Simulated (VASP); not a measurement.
# KSi54 (a cell with a defect) in VASP: further runs

The runs below take KSi54 (a cell with a defect) through single point, with PBE.

Program: VASP 6.6.1. These are calculated values, not measurements. Logs are shortened: lines on timing, memory, paths and dates and some standing lists are left out, and cuts for length are marked.

**1. The cell of the first run**

The cell holds a defect, 55 atoms: a = 11.604 Å, b = 11.604 Å, c = 11.604 Å, α = 60.00°, β = 60.00°, γ = 60.00°.

**2. Single point, PBE**

The input, INCAR:

```
SYSTEM = KSi54
PREC = Accurate
ENCUT = 520
EDIFF = 1E-6
ISMEAR = 0
SIGMA = 0.02
LREAL = Auto
LASPH = .True.
NELM = 60
ALGO = Normal
ISIF = 2
LWAVE = .False.
LCHARG = .False.
GGA = PE
NELECT = 224.0
NBANDS = 146
LUSENCCL = .False.
```

The input, KPOINTS:

```
Automatic mesh
0
Gamma
  2 2 2
  0 0 0
```

The input, POSCAR:

```
KSi54
1.0
    8.2051406440      0.0000000000      8.2051406440
    8.2051406440      8.2051406440      0.0000000000
    0.0000000000      8.2051406440      8.2051406440
Si K
54 1
Direct
    0.2454729404      0.2454742810      0.2453868967
    0.2558929933      0.5624736004      0.2558069497
    0.2510760741      0.9088830800      0.2509911273
    0.5624714067      0.2558940902      0.2558075591
    0.5836863386      0.5836875573      0.2509662649
    0.5828018321      0.9163485827      0.2507135574
    0.9088813128      0.2510779631      0.2509910664
    0.9163475468      0.5828028680      0.2507136184
    0.9040168014      0.9040189951      0.2753706607
    0.2558934199      0.2558941511      0.5623863990
    0.2510521257      0.5836873745      0.5836007215
    0.2507991745      0.9163491311      0.5827158494
    0.5836864605      0.2510526741      0.5836010262
    0.5835030998      0.5835041967      0.5834179093
    0.5827302916      0.9170552129      0.5826451011
    0.9163480952      0.2508003323      0.5827161541
    0.9170546644      0.5827310838      0.5826443089
    0.9177670227      0.9177682415      0.5889072119
    0.2510756475      0.2510775975      0.9087966098
    0.2507987479      0.5828028071      0.9162616860
    0.2754556074      0.9040186295      0.9039327078
    0.5828020149      0.2507999057      0.9162616250
    0.5827302307      0.5827315713      0.9169687427
    0.5889920977      0.9177687899      0.9176821369
    0.9040161920      0.2754580449      0.9039323421
    0.9177667790      0.5889943524      0.9176814666
    0.9221127130      0.9221136880      0.9220264257
    0.1626585768      0.1626606487      0.1625742395
    0.1656580989      0.4945088910      0.1655722990
    0.1784162592      0.8017025893      0.1783296062
    0.4945075503      0.1656590739      0.1655722990
    0.5013852508      0.5013862258      0.1661914840
    0.5003742383      0.8331025995      0.1670786717
    0.8017000299      0.1784171123      0.1783307031
    0.8331012589      0.5003760664      0.1670779405
    0.8321003620      0.8321017026      0.1726630367
    0.1656587082      0.1656596832      0.4944213848
    0.1662772839      0.5013865915      0.5012994510
    0.1671634356      0.8331021730      0.5002894744
    0.5013855555      0.1662778323      0.5012996338
    0.5003390774      0.5003395649      0.5002531557
    0.5001034934      0.8328487952      0.5000179373
    0.8331014417      0.1671647763      0.5002893525
    0.8328476374      0.5001044075      0.5000177545
    0.8289939558      0.8289945651      0.5172107565
    0.1784165030      0.1784163811      0.8016153269
    0.1671631919      0.5003757617      0.8330153981
    0.1727485319      0.8321018854      0.8320147449
    0.5003738118      0.1671651419      0.8330161293
    0.5001031887      0.5001042856      0.8327625688
    0.5172960080      0.8289949917      0.8289085824
    0.8321007885      0.1727497506      0.8320148668
    0.8289935901      0.5172980189      0.8289076684
    0.8385819084      0.8385839803      0.8384968398
    0.0592005087      0.0592039212      0.0591164151
```

Potentials or basis: VASP PAW PBE potentials, release 64 (Si, K_sv).

Command:

```sh
$ cat potpaw_PBE.64/Si/POTCAR potpaw_PBE.64/K_sv/POTCAR > POTCAR
$ mpirun -np 1 vasp_std > vasp.out
```

OUTCAR:

```text
SYSTEM = KSi54
   PREC = Accurate
   ENCUT = 520
   EDIFF = 1E-6
   ISMEAR = 0
   LREAL = Auto
   LASPH = .True.
   NELM = 60
   ISIF = 2
   GGA = PE
   NELECT = 224.0

 ion  position               nearest neighbor table
   1  0.245  0.245  0.245-  28 2.35  37 2.36  31 2.36  29 2.36
   2  0.256  0.562  0.256-  30 2.27  32 2.34  38 2.34  29 2.36
   3  0.251  0.909  0.251-  33 2.36  39 2.36  30 2.40  28 2.41  55 3.19
   4  0.562  0.256  0.256-  34 2.27  40 2.34  32 2.34  31 2.36
   5  0.584  0.584  0.251-  41 2.36  32 2.36  35 2.36  33 2.36
   6  0.583  0.916  0.251-  42 2.36  33 2.36  36 2.36  31 2.36
   7  0.909  0.251  0.251-  35 2.36  43 2.36  34 2.40  28 2.41  55 3.19
   8  0.916  0.583  0.251-  44 2.36  35 2.36  36 2.36  29 2.36
   9  0.904  0.904  0.275-  45 2.29  36 2.34  34 2.61  30 2.61  55 2.64
  10  0.256  0.256  0.562-  46 2.27  40 2.34  38 2.34  37 2.36
  11  0.251  0.584  0.584-  41 2.36  38 2.36  47 2.36  39 2.36
  12  0.251  0.916  0.583-  42 2.36  39 2.36  48 2.36  37 2.36
  13  0.584  0.251  0.584-  41 2.36  40 2.36  43 2.36  49 2.36
  14  0.584  0.584  0.583-  44 2.36  42 2.36  50 2.36  41 2.36
  15  0.583  0.917  0.583-  51 2.34  45 2.34  40 2.36  42 2.36
  16  0.916  0.251  0.583-  44 2.36  43 2.36  52 2.36  37 2.36
  17  0.917  0.583  0.583-  53 2.34  45 2.34  38 2.36  44 2.36
[... 22 lines left out ...]
  40  0.501  0.166  0.501-  10 2.34   4 2.34  15 2.36  13 2.36
  41  0.500  0.500  0.500-  13 2.36   5 2.36  11 2.36  14 2.36
  42  0.500  0.833  0.500-  12 2.36   6 2.36  14 2.36  15 2.36
  43  0.833  0.167  0.500-  16 2.36  13 2.36   7 2.36  18 2.36
  44  0.833  0.500  0.500-  16 2.36   8 2.36  14 2.36  17 2.36
  45  0.829  0.829  0.517-   9 2.29  17 2.34  15 2.34  18 2.36
  46  0.178  0.178  0.802-  10 2.27  19 2.40  55 2.53  21 2.61  25 2.61
  47  0.167  0.500  0.833-  20 2.36  11 2.36  19 2.36  26 2.36
  48  0.173  0.832  0.832-  21 2.34  12 2.36  20 2.36  27 2.38
  49  0.500  0.167  0.833-  22 2.36  13 2.36  19 2.36  24 2.36
  50  0.500  0.500  0.833-  22 2.36  20 2.36  14 2.36  23 2.36
  51  0.517  0.829  0.829-  21 2.29  23 2.34  15 2.34  24 2.36
  52  0.832  0.173  0.832-  25 2.34  16 2.36  22 2.36  27 2.38
  53  0.829  0.517  0.829-  25 2.29  23 2.34  17 2.34  26 2.36
  54  0.839  0.839  0.838-  26 2.37  18 2.37  24 2.37  27 2.37
  55  0.059  0.059  0.059-  34 2.53  46 2.53  30 2.53  25 2.64   9 2.64  21 2.64  28 2.94   7 3.19
                            19 3.19   3 3.19

  LATTYP: Found a face centered cubic cell.
 ALAT       =    16.4102812880

  Lattice vectors:

 A1 = (   8.2051406440,   0.0000000000,   8.2051406440)
 A2 = (   8.2051406440,   8.2051406440,   0.0000000000)
 A3 = (   0.0000000000,   8.2051406440,   8.2051406440)

Analysis of symmetry for initial positions (statically):
[... 222 lines left out ...]
   PSTRESS=    0.0 pullay stress
   NELECT =     224.0000    total number of electrons
   NUPDOWN=      -1.0000    fix difference up-down
   EMIN   =  10.00;   EMAX   =-10.00  energy-range for DOS
   EFERMI =   0.00;   METHOD = LEGACY
   ISMEAR =     0;   SIGMA  =   0.02  broadening in eV -4-tet -1-fermi 0-gaus
   EFERMI_NEDOS =   21; number of points for ismear=-14 and -15
   IALGO  =     38    algorithm
   IMIX   =      4    mixing-type and parameters
     AMIX     =   0.40;   BMIX     =  1.00
     AMIX_MAG =   1.60;   BMIX_MAG =  1.00
  volume/ion in A,a.u.               =      20.09       135.56
  Fermi-wavevector in a.u.,A,eV,Ry     =   0.961748  1.817441 12.584845  0.924960
  Thomas-Fermi vector in A             =   2.091147
   LORBIT       =      0    0 simple, 1 ext, 2 COOP (PROOUT), +10 PAW based schemes
   GGA     = PE    functional components
   LHFCALC =     F    Hartree Fock is set to
   AEXX    =    0.0000 exact exchange contribution
   IVDW    =     0    specifies the selected vdW correction
   LEPSILON=     F    determine dielectric tensor
   LRPA    =     F    only Hartree local field effects (RPA)
 non-spin polarized calculation
 Gauss-broadening in eV      SIGMA  =   0.02
  energy-cutoff  :      520.00
  volume of cell :     1104.81
 maximum number of plane-waves:     29794
 NGX is ok and might be reduce to    90

 number of electron     224.0000008 magnetization

 Free energy of the ion-electron system (eV)
  ---------------------------------------------------
  ext. energy  EPLUGINS =         0.00000000
  ---------------------------------------------------
  free energy    TOTEN  =      -294.25572977 eV

  energy without entropy =     -294.25572977  energy(sigma->0) =     -294.25572977

 E-fermi :   5.8188     XC(G=0):  -9.3898

 val. band max:        5.6933803076   @ k =   0.0000   0.0000   0.0000
 cond. band min:       6.3073024143   @ k =   0.0000   0.0000   0.0000
 fundamental gap:      0.6139221067
 Fermi energy:         5.8188403599

 k-point     1 :       0.0000    0.0000    0.0000
  band No.  band energies     occupation
      1     -24.3089      2.00000
      2      -8.6605      2.00000
      3      -8.6605      2.00000
      4      -8.0669      2.00000
      5      -6.1055      2.00000
      6      -4.8823      2.00000
[... 497 lines left out ...]
    123       7.7360      0.00000
    124       7.7919      0.00000
 [bands above 124 left out]

------------------------ aborting loop because EDIFF is reached ----------------------------------------

  FORCE on cell =-STRESS in cart. coord.  units (eV):
  Direction    XX          YY          ZZ          XY          YZ          ZX
  --------------------------------------------------------------------------------------
  -------------------------------------------------------------------------------------
  Total        5.9700077      5.9700077      5.9700077     -4.5204146     -4.5204146     -4.5204146
  in kB        8.6575975      8.6575975      8.6575975     -6.5554237     -6.5554237     -6.5554237
  external PRESSURE =       8.6575975 kB  Pullay stress =       0.0000000 kB

 VOLUME and BASIS-vectors are now :
 -----------------------------------------------------------------------------
  energy-cutoff  :      520.00
  volume of cell :     1104.81
      direct lattice vectors                 reciprocal lattice vectors
     8.205140644  0.000000000  8.205140644     0.060937408 -0.060937408  0.060937408
     8.205140644  8.205140644  0.000000000     0.060937408  0.060937408 -0.060937408
     0.000000000  8.205140644  8.205140644    -0.060937408  0.060937408  0.060937408

 POSITION                                       TOTAL-FORCE (eV/Angst)
 -----------------------------------------------------------------------------------
      4.02829      4.02758      4.02757         0.017368      0.017368      0.017368
      6.71481      6.71411      4.19857        -0.020455     -0.020455     -0.006982
      9.51763      9.51693      4.11953        -0.025212     -0.025212      0.032802
      6.71480      4.19858      6.71409        -0.020455     -0.006982     -0.020455
      9.57847      6.84845      6.84844         0.004651     -0.001278     -0.001278
     12.30074      9.57591      6.83911        -0.024286      0.000058     -0.006878
[... 47 lines left out ...]
     13.76138     13.76068     13.76067        -0.015710     -0.015710     -0.015710
      0.97153      0.97084      0.97081         0.939216      0.939216      0.939216
 -----------------------------------------------------------------------------------
    total drift:                               -0.037798     -0.009128      0.048280

  FREE ENERGIE OF THE ION-ELECTRON SYSTEM (eV)
  ---------------------------------------------------
  free  energy   TOTEN  =      -294.2557297702 eV

  energy  without entropy=     -294.2557297702  energy(sigma->0) =     -294.25572977
```

Wall time 86 s (1 × NVIDIA H100 80GB with 1 thread of AMD EPYC 7R13 (Zen 3), shared host); peak memory 2.1 GiB.

Results:

```
Free energy   : -294.2557 eV
Largest force : 1.627 eV/Å
```

Forces in eV/Å, atoms in the order of the input:
```
Si   0.017  0.017  0.017
Si  -0.020 -0.020 -0.007
Si  -0.025 -0.025  0.033
Si  -0.020 -0.007 -0.020
Si   0.005 -0.001 -0.001
Si  -0.024  0.000 -0.007
Si  -0.025  0.033 -0.025
Si  -0.024 -0.007  0.000
Si   0.003 -0.145 -0.145
Si  -0.007 -0.020 -0.020
Si  -0.001  0.005 -0.001
Si   0.000 -0.024 -0.007
Si  -0.001 -0.001  0.005
Si   0.004  0.004  0.004
Si  -0.003 -0.003  0.005
Si   0.000 -0.007 -0.024
Si  -0.003  0.005 -0.003
Si  -0.012 -0.016 -0.016
Si   0.033 -0.025 -0.025
Si  -0.007 -0.024  0.000
Si  -0.145  0.003 -0.145
Si  -0.007  0.000 -0.024
Si   0.005 -0.003 -0.003
Si  -0.016 -0.012 -0.016
Si  -0.145 -0.145  0.003
Si  -0.016 -0.016 -0.012
Si  -0.018 -0.018 -0.018
Si   0.070  0.070  0.070
Si  -0.004 -0.004 -0.011
Si  -0.082 -0.082 -0.087
Si  -0.004 -0.011 -0.004
Si   0.005 -0.005 -0.005
Si  -0.013 -0.006 -0.007
Si  -0.082 -0.087 -0.082
Si  -0.013 -0.007 -0.006
Si  -0.046 -0.052 -0.052
Si  -0.011 -0.004 -0.004
Si  -0.005  0.005 -0.005
Si  -0.006 -0.013 -0.007
Si  -0.005 -0.005  0.005
Si  -0.002 -0.002 -0.002
Si   0.002  0.002 -0.004
Si  -0.006 -0.007 -0.013
Si   0.002 -0.004  0.002
Si   0.065 -0.063 -0.063
Si  -0.087 -0.082 -0.082
Si  -0.007 -0.013 -0.006
Si  -0.052 -0.046 -0.052
Si  -0.007 -0.006 -0.013
Si  -0.004  0.002  0.002
Si  -0.063  0.065 -0.063
Si  -0.052 -0.052 -0.046
Si  -0.063 -0.063  0.065
Si  -0.016 -0.016 -0.016
K    0.939  0.939  0.939
```

Caveat: the cell carries a net charge on a neutralising background, which shifts energy and pressure; the cell is charged against a uniform background, so pressure and absolute levels hang on convention.

**3. Single point, PBE**

The input, INCAR:

```
PREC = Accurate ; ENCUT = 520
EDIFF = 1E-6 ; ISMEAR = 0
SIGMA = 0.02 ; LREAL = Auto
LASPH = True ; NELM = 100
ALGO = Normal ; ISIF = 2
LWAVE = False ; LCHARG = True
GGA = PE ; LELF = True
LVHAR = True ; NELECT = 224.0
NBANDS = 146 ; LUSENCCL = False
```

The input, KPOINTS:

```
Automatic mesh
0
Gamma
  2 2 2
```

The input, POSCAR:

```
KSi54
1.0
    8.2051406440      0.0000000000      8.2051406440
    8.2051406440      8.2051406440      0.0000000000
    0.0000000000      8.2051406440      8.2051406440
Si K
54 1
Direct
    0.2484990311      0.2484986655      0.2483906844
    0.2551590632      0.5649336436      0.2550485227
    0.2527670262      0.9084985040      0.2526564857
    0.5649323029      0.2551582101      0.2550497415
    0.5835991981      0.5835987106      0.2511548052
    0.5825811168      0.9160891112      0.2511163537
    0.9084975290      0.2527667824      0.2526581920
    0.9160899643      0.5825809949      0.2511156224
    0.9071681794      0.9071685451      0.2655611396
    0.2551600382      0.2551582101      0.5648237125
    0.2512640660      0.5835990153      0.5834895717
    0.2512251879      0.9160889893      0.5824724045
    0.5835995028      0.2512637003      0.5834895717
    0.5837007807      0.5836998057      0.5835909715
    0.5833859781      0.9167213978      0.5832767783
    0.9160899643      0.2512248223      0.5824722826
    0.9167232259      0.5833851250      0.5832760470
    0.9175931074      0.9175928636      0.5873792674
    0.2527673918      0.2527654418      0.9083890604
    0.2512250051      0.5825809340      0.9159798504
    0.2656710097      0.9071689716      0.9070598937
    0.5825810559      0.2512252488      0.9159799723
    0.5833857343      0.5833853687      0.9166131729
    0.5874899297      0.9175924980      0.9174836638
    0.9071677529      0.2656708879      0.9070590405
    0.9175930464      0.5874879188      0.9174839685
    0.9206443043      0.9206443043      0.9205353482
    0.1672393027      0.1672375965      0.1671288841
    0.1654005164      0.4965987394      0.1652904635
    0.1750081519      0.8056759520      0.1748960270
    0.4965989222      0.1653997243      0.1652907682
    0.5014636773      0.5014623367      0.1659598609
    0.5010450982      0.8327002298      0.1670966482
    0.8056732099      0.1750068722      0.1748980380
    0.8327006564      0.5010444279      0.1670970748
    0.8315184707      0.8315181051      0.1705284602
    0.1654005774      0.1653994805      0.4964905755
    0.1660696092      0.5014630070      0.5013534415
    0.1672058481      0.8327005954      0.5009351672
    0.5014642867      0.1660680857      0.5013535025
    0.5005285928      0.5005282271      0.5004192711
    0.5004400507      0.8330963839      0.5003309728
    0.8327010220      0.1672060309      0.5009355937
    0.8330974808      0.5004396851      0.5003304853
    0.8310510808      0.8310498620      0.5107087351
    0.1750087613      0.1750054706      0.8055656553
    0.1672059090      0.5010439404      0.8325910909
    0.1706374773      0.8315182879      0.8314099412
    0.5010450982      0.1672056043      0.8325911519
    0.5004398679      0.5004399898      0.8329874888
    0.5108187272      0.8310500448      0.8309416981
    0.8315181051      0.1706376601      0.8314093927
    0.8310505933      0.5108181787      0.8309406622
    0.8373211744      0.8373193463      0.8372107558
    0.0743194451      0.0743246858      0.0742137797
```

Potentials or basis: VASP PAW PBE potentials, release 64 (Si, K_sv).

Command:

```sh
$ cat potpaw_PBE.64/Si/POTCAR potpaw_PBE.64/K_sv/POTCAR > POTCAR
$ mpirun -np 1 vasp_std > vasp.out
```

It took 3.2 min on 1 × NVIDIA H100 80GB with 1 thread of AMD EPYC 7R13 (Zen 3), shared host; peak memory 2.1 GiB.

The run converged. Its results:

```yaml
Free_energy: -295.0003 eV
Largest_force: 0.791 eV/Å
```

Forces in eV/Å, atoms in the order of the input:
```
Si   0.069  0.069  0.069
Si   0.022  0.022 -0.032
Si   0.013  0.013  0.069
Si   0.022 -0.032  0.022
Si  -0.003 -0.006 -0.006
Si  -0.021 -0.003 -0.010
Si   0.013  0.069  0.013
Si  -0.021 -0.010 -0.003
Si   0.056 -0.113 -0.113
Si  -0.032  0.022  0.022
Si  -0.006 -0.003 -0.006
Si  -0.003 -0.021 -0.010
Si  -0.006 -0.006 -0.003
Si   0.000  0.000  0.000
Si  -0.001 -0.001  0.014
Si  -0.003 -0.010 -0.021
Si  -0.001  0.014 -0.001
Si  -0.010 -0.033 -0.033
Si   0.069  0.013  0.013
Si  -0.010 -0.021 -0.003
Si  -0.113  0.056 -0.113
Si  -0.010 -0.003 -0.021
Si   0.014 -0.001 -0.001
Si  -0.033 -0.010 -0.033
Si  -0.113 -0.113  0.056
Si  -0.033 -0.033 -0.010
Si  -0.049 -0.049 -0.049
Si   0.148  0.148  0.148
Si   0.017  0.017 -0.011
Si  -0.021 -0.021 -0.096
Si   0.017 -0.011  0.017
Si  -0.005 -0.011 -0.011
Si  -0.009 -0.011  0.003
Si  -0.021 -0.096 -0.021
Si  -0.009  0.003 -0.011
Si  -0.024 -0.040 -0.040
Si  -0.011  0.017  0.017
Si  -0.011 -0.005 -0.011
Si  -0.011 -0.009  0.003
Si  -0.011 -0.011 -0.005
Si  -0.003 -0.003 -0.003
Si   0.002  0.002  0.003
Si  -0.011  0.003 -0.009
Si   0.002  0.003  0.002
Si   0.052 -0.071 -0.071
Si  -0.096 -0.021 -0.021
Si   0.003 -0.009 -0.011
Si  -0.040 -0.024 -0.040
Si   0.003 -0.011 -0.009
Si   0.003  0.002  0.002
Si  -0.071  0.052 -0.071
Si  -0.040 -0.040 -0.024
Si  -0.071 -0.071  0.052
Si  -0.050 -0.050 -0.050
K    0.457  0.457  0.457
```

Levels at points of the mesh, in eV from the Fermi level:
| k point | band 110 | band 111 | band 112 | band 113 | band 114 | band 115 |
| --- | --- | --- | --- | --- | --- | --- |
| (0.00, 0.00, 0.00) | -0.14 | -0.12 | -0.12 | 0.52 | 0.52 | 0.57 |
| (0.50, 0.00, 0.00) | -0.59 | -0.53 | -0.49 | 0.87 | 0.89 | 0.92 |
| (0.50, 0.50, 0.50) | -0.58 | -0.52 | -0.52 | 0.82 | 0.82 | 0.89 |
| (0.50, 0.50, 0.00) | -0.70 | -0.68 | -0.64 | 0.55 | 0.68 | 1.51 |

Caveat: the cell carries a net charge on a neutralising background, which shifts energy and pressure; the cell is charged against a uniform background, so pressure and absolute levels hang on convention.
